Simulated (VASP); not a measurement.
# BaO in VASP: a series of runs, part 2 of 2

VASP 6.6.1.

**3. Single point, PBE (one atom moved)**

File INCAR:

```
ALGO = Normal
EDIFF = 1E-6
ENCUT = 1340
GGA = PE
GGA_COMPAT = False
ISIF = 2
ISMEAR = 0
LASPH = True
LCHARG = False
LREAL = False
LWAVE = False
NBANDS = 15
NELM = 120
PREC = Accurate
SIGMA = 0.02
```

File KPOINTS:

```
k-points
0
Gamma
  8 8 8
```

File POSCAR:

```
BaO
1.0
    0.0000000000      2.7500000000      2.7500000000
    2.7500000000      0.0000000000      2.7500000000
    2.7500000000      2.7500000000      0.0000000000
Ba O
1 1
Direct
   -0.0081818182      0.0081818182      0.0081818182
    0.5000000000      0.5000000000      0.5000000000
```

Potentials or basis: VASP PAW PBE potentials, release 64 (Ba_sv, O_h).

Run with:

```console
$ cat potpaw_PBE.64/Ba_sv/POTCAR potpaw_PBE.64/O_h/POTCAR > POTCAR
$ mpirun -np 1 vasp_std > vasp.out
```

Run time: 3 min. Hardware: 1 thread of AMD EPYC 7R43 (Zen 3), shared host; peak memory 0.39 GiB.

It converged, with:

```
Free energy            : -11.7769 eV
Pressure               : 4.8 GPa
Largest force          : 0.042 eV/Å
Band gap on the k mesh : 1.90 eV
```

Forces on the atoms (eV/Å):
```
Ba  -0.042  0.000  0.000
O    0.042  0.000  0.000
```

Stress tensor (GPa, compression positive):
```
4.93 0.00 0.00
0.00 4.77 0.00
0.00 0.00 4.77
```

Levels at points of the mesh, in eV from the valence-band top:
```csv
k point,band 4,band 5,band 6,band 7,band 8,band 9,band 10,band 11,band 12,band 13
"(0.00, 0.00, 0.00)",-10.39,-10.39,-0.41,-0.41,-0.41,3.63,4.67,4.67,4.67,6.99
"(0.50, 0.00, 0.00)",-10.52,-10.52,-2.08,-1.58,-1.58,4.94,7.20,7.21,8.30,10.63
"(0.50, 0.50, 0.00)",-11.01,-11.01,-0.21,-0.19,0.00,1.92,6.05,8.98,9.52,9.85
"(0.00, 0.50, 0.50)",-11.01,-11.01,-0.19,-0.19,0.00,1.90,6.05,8.98,9.51,9.85
```

Caveat: the cell differs from its parent crystal (one atom moved); the cell stands under pressure; spin-orbit coupling is left out, which moves the levels of the heavy elements.

**4. Single point, PBE (strained)**

File INCAR:

```
SYSTEM = BaO
  ALGO = Normal
  EDIFF = 1E-6
  ENCUT = 1340
  GGA = PE
  GGA_COMPAT = .FALSE.
  ISIF = 2
  ISMEAR = 0
  LASPH = .TRUE.
  LCHARG = .FALSE.
  LREAL = .FALSE.
  LWAVE = .FALSE.
  NBANDS = 15
  NELM = 120
  PREC = Accurate
  SIGMA = 0.02
```

File KPOINTS:

```
k-points
0
G
  8 8 8
  0 0 0
```

File POSCAR:

```
BaO
1.0
    0.0000000000      2.6675275000      2.6262775000
    2.6262775000      0.0000000000      2.6262775000
    2.6262775000      2.6675275000      0.0000000000
Ba O
1 1
Direct
    0.0000000000      0.0000000000      0.0000000000
    0.5000000000      0.5000000000      0.5000000000
```

Potentials or basis: VASP PAW PBE potentials, release 64 (Ba_sv, O_h).

Run with:

```console
$ cat potpaw_PBE.64/Ba_sv/POTCAR potpaw_PBE.64/O_h/POTCAR > POTCAR
$ mpirun -np 1 vasp_std > vasp.out
```

OUTCAR:

```text
SYSTEM = BaO
   EDIFF = 1E-6
   ENCUT = 1340
   GGA = PE
   ISIF = 2
   ISMEAR = 0
   LASPH = .TRUE.
   LREAL = .FALSE.
   NELM = 120
   PREC = Accurate

 ion  position               nearest neighbor table
   1  0.000  0.000  0.000-   2 2.63   2 2.63   2 2.63   2 2.63   2 2.67   2 2.67
   2  0.500  0.500  0.500-   1 2.63   1 2.63   1 2.63   1 2.63   1 2.67   1 2.67

  LATTYP: Found a body centered tetragonal cell.
 ALAT       =     3.7141172591
 C/A-ratio  =     1.4364261082

  Lattice vectors:

 A1 = (   0.0000000000,  -2.6675275000,   2.6262775000)
 A2 = (   0.0000000000,  -2.6675275000,  -2.6262775000)
 A3 = (   2.6262775000,   2.6675275000,   0.0000000000)

Analysis of symmetry for initial positions (statically):
=====================================================================
 Subroutine PRICEL returns:
 Original cell was already a primitive cell.

 Routine SETGRP: Setting up the symmetry group for a
 body centered tetragonal supercell.

 Subroutine GETGRP returns: Found 16 space group operations
 (whereof 16 operations were pure point group operations)
 out of a pool of 16 trial point group operations.

The static configuration has the point symmetry D_4h.

[... 178 lines left out ...]
      9       7.3949      0.00000
     10       7.6387      0.00000
     11       7.7688      0.00000
     12       7.7688      0.00000
     13      10.2659      0.00000
     14      10.5100      0.00000
[... 401 lines left out ...]
      2     -13.0947      2.00000
      3      -7.3807      2.00000
      4      -7.3214      2.00000
      5      -7.3031      2.00000
      6       1.0725      2.00000
      7       1.5629      2.00000
      8       1.7219      2.00000
      9       7.1979      0.00000
     10       9.5532      0.00000
     11      10.5065      0.00000
     12      11.2728      0.00000
     13      13.0548      0.00000
     14      13.3253      0.00000
     15      18.3088      0.00000

 [... further k-points ...]

------------------------ aborting loop because EDIFF is reached ----------------------------------------

  FORCE on cell =-STRESS in cart. coord.  units (eV):
  Direction    XX          YY          ZZ          XY          YZ          ZX
  --------------------------------------------------------------------------------------
  -------------------------------------------------------------------------------------
  Total        4.6733590      3.9912612      4.6733590      0.0000000     -0.0000000      0.0000000
  in kB      203.4790036    173.7803254    203.4790036      0.0000000     -0.0000000      0.0000000
  external PRESSURE =     193.5794442 kB  Pullay stress =       0.0000000 kB

 VOLUME and BASIS-vectors are now :
 -----------------------------------------------------------------------------
  energy-cutoff  :     1340.00
  volume of cell :       36.80
      direct lattice vectors                 reciprocal lattice vectors
     0.000000000  2.667527500  2.626277500    -0.190383537  0.187439492  0.190383537
     2.626277500  0.000000000  2.626277500     0.190383537 -0.187439492  0.190383537
     2.626277500  2.667527500  0.000000000     0.190383537  0.187439492 -0.190383537

 POSITION                                       TOTAL-FORCE (eV/Angst)
 -----------------------------------------------------------------------------------
      0.00000      0.00000      0.00000         0.000000      0.000000     -0.000000
      2.62628      2.66753      2.62628        -0.000000      0.000000      0.000000
 -----------------------------------------------------------------------------------
    total drift:                               -0.000000     -0.000000     -0.000000

  FREE ENERGIE OF THE ION-ELECTRON SYSTEM (eV)
  ---------------------------------------------------
  free  energy   TOTEN  =       -11.4313052873 eV

  energy  without entropy=      -11.4313052873  energy(sigma->0) =      -11.43130529
```

OSZICAR:

```text
N       E                     dE             d eps       ncg     rms          rms(c)
DAV:   1     0.146291115618E+03    0.14629E+03   -0.13983E+04  1770   0.214E+03
DAV:   2    -0.186854017005E+01   -0.14816E+03   -0.12923E+03  2441   0.292E+02
DAV:   3    -0.139307659462E+02   -0.12062E+02   -0.11879E+02  2303   0.832E+01
DAV:   4    -0.141516720506E+02   -0.22091E+00   -0.22084E+00  2025   0.120E+01
DAV:   5    -0.141560599488E+02   -0.43879E-02   -0.43877E-02  2323   0.172E+00    0.108E+01
DAV:   6    -0.116107940134E+02    0.25453E+01   -0.81780E+00  2127   0.239E+01    0.670E+00
DAV:   7    -0.114512377371E+02    0.15956E+00   -0.56337E-01  2051   0.653E+00    0.301E+00
DAV:   8    -0.114299083470E+02    0.21329E-01   -0.10931E-01  2093   0.379E+00    0.387E-01
DAV:   9    -0.114301669513E+02   -0.25860E-03   -0.65299E-03  2367   0.849E-01    0.167E-01
DAV:  10    -0.114312795103E+02   -0.11126E-02   -0.22726E-03  1875   0.470E-01    0.376E-02
DAV:  11    -0.114312961455E+02   -0.16635E-04   -0.17151E-04  2274   0.115E-01    0.218E-02
DAV:  12    -0.114313035636E+02   -0.74181E-05   -0.27662E-05  2085   0.649E-02    0.463E-03
DAV:  13    -0.114313048966E+02   -0.13330E-05   -0.41218E-06  2156   0.222E-02    0.296E-03
DAV:  14    -0.114313052873E+02   -0.39076E-06   -0.20651E-06  2085   0.172E-02
   1 F= -.11431305E+02 E0= -.11431305E+02  d E =-.986649E-17
```

Wall time 2.3 min (1 thread of AMD EPYC 7R43 (Zen 3), shared host); peak memory 0.37 GiB.

What came out:

* Free energy: -11.4313 eV
* Pressure: 19.4 GPa
* Band gap on the k mesh: 1.29 eV

Caveat: the cell differs from its parent crystal (strained); the cell stands under pressure; spin-orbit coupling is left out, which moves the levels of the heavy elements.

**5. The runs side by side**

```csv
level,potentials or basis,cell,k mesh,cutoff (eV),grid for exact exchange (PRECFOCK),share of exact exchange,screening parameter,gap on the mesh (eV),pressure (GPa)
HSE06,"VASP PAW PBE potentials, release 64 (Ba_sv, O)","a = 3.941 Å, angles 60.0°, 2 atoms, atomic positions A",6 × 6 × 6,520,Normal,0.25,0.2079 1/Å,3.31,-0.1
PBE,"VASP PAW PBE potentials, release 64 (Ba_sv, O_h)","a = 3.889 Å, angles 60.0°, 2 atoms, atomic positions B",8 × 8 × 8,1340,-,-,-,1.90,4.8
PBE,"VASP PAW PBE potentials, release 64 (Ba_sv, O_h)","a = 3.743, b = 3.714 Å, angles 60.3, 59.5, 60.3°, 2 atoms, atomic positions A",8 × 8 × 8,1340,-,-,-,1.29,19.4
```

Alike in all rows: task single point; no spin polarisation; smearing gaussian 0.02 eV.

Caveats: spin-orbit coupling is left out, which moves the levels of the heavy elements; the cell stands under pressure (at least some runs); the PAW data sets were made with another functional, which shifts forces and pressure a little (at least some runs).

Absolute energies hang on the potentials; compare differences alone.
